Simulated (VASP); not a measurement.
NbH2, 3 atoms in the cell. Symmetry: Fm-3m, No. 225, cubic system. Conventional cell: a = 4.563 Å, b = 4.563 Å, c = 4.563 Å, α = 90.00°, β = 90.00°, γ = 90.00°. Within 2.6 Å of Nb (site symmetry m-3m) lie 8 H at 1.98 Å. H (site symmetry -43m) has 4 Nb at 1.98 Å and 6 H at 2.28 Å within 2.6 Å. 

```yaml
Program: VASP 6.6.1
Task: single point
Functional: LDA
Potentials_or_basis: VASP PAW LDA potentials, release 64 (Nb_sv, H)
Cutoff: 500 eV
k_mesh: 8 × 8 × 8
Occupations: gaussian, width 0.1 eV
Spin: no spin polarisation
Dipole_correction: no
Further_INCAR_settings: ALGO = Normal; EDIFF = 1e-06; NBANDS = 14
```

Potentials or basis: VASP PAW LDA potentials, release 64 (Nb_sv, H).

Run with:

```sh
$ cat potpaw_LDA.64/Nb_sv/POTCAR potpaw_LDA.64/H/POTCAR > POTCAR
$ mpirun -np 1 vasp_std > vasp.out
```

Hardware: 1 thread of Intel(R) Xeon(R) Processor (Emerald Rapids), on a shared host.

Question: Estimate the wall time of this run.

Answer: Wall time 6.1 s on 1 thread of Intel(R) Xeon(R) Processor (Emerald Rapids), with other jobs on the host, peak memory 0.13 GiB. Counts: scf iterations 12, k points 29.
